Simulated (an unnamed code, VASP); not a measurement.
# Two plane-wave programs on C

```xyz
12
Lattice="2.4558 0.0000 0.0000 -1.2279 2.1268 0.0000 0.0000 0.0000 18.8898" Properties=species:S:1:pos:R:3 pbc="T T T"
C     1.2279    0.7089   17.9830
C     1.2279    0.7089    8.5391
C     1.2279    0.7089   14.7206
C     1.2279    0.7089    5.2767
C     0.0000    0.0000   11.6298
C     0.0000    1.4179    5.2757
C     0.0000    0.0000    2.1849
C     1.2279    0.7089   11.6298
C     0.0000    1.4179   14.7216
C     0.0000    1.4179    2.1849
C     0.0000    1.4179    8.5381
C     0.0000    1.4179   17.9840
```

Alike in both runs: task single point; functional PBEsol; dispersion D3(BJ); k mesh 18 × 18 × 2; occupations gaussian, width 0.1 eV; no spin polarisation.

|  | VASP | unnamed code |
| --- | --- | --- |
| version | VASP 6.6.1 | unnamed code |
| potentials or method | VASP PAW PBE potentials, release 64 (C) | scalar-relativistic, plane waves, PAW |
| plane-wave cutoff (eV) | 520 | 420 |
| valence electrons in the cell | 48 | 48 |

VASP gave:

| Property | Result |
| --- | --- |
| gap on the k mesh at the Fermi level (eV) | none |
| pressure (GPa) | 2.6 |
| traceless stress, the component that is largest in VASP (GPa) | 0.85 |
| rms of the force components (eV/Å) | 0.005 |

Problem. Which values does the unnamed code return?

Solution. gap on the k mesh at the Fermi level (eV): none; pressure (GPa): 1.8; traceless stress, the component that is largest in VASP (GPa): 1.64; rms of the force components (eV/Å): 0.005.

VASP's potentials were made for PBE, not for PBEsol. Atom by atom the forces differ by 0.000 eV/Å (rms over components). A gap of «none» marks a metal or a gap that the smearing closes.

Time and hardware:

- unnamed code: 9.2 s of wall time on 2 threads of an Arm Neoverse V1, started by `dft run input.yaml --threads 2 --pin off --max-ram 5120MiB --backend cpu --events-out ev --progress --plain --runs-dir out`.

Each run was timed once on a host shared with other jobs, which can slow it. A time includes anything else that the run computed. The unnamed code was a development build. These times show the scale of the cost.
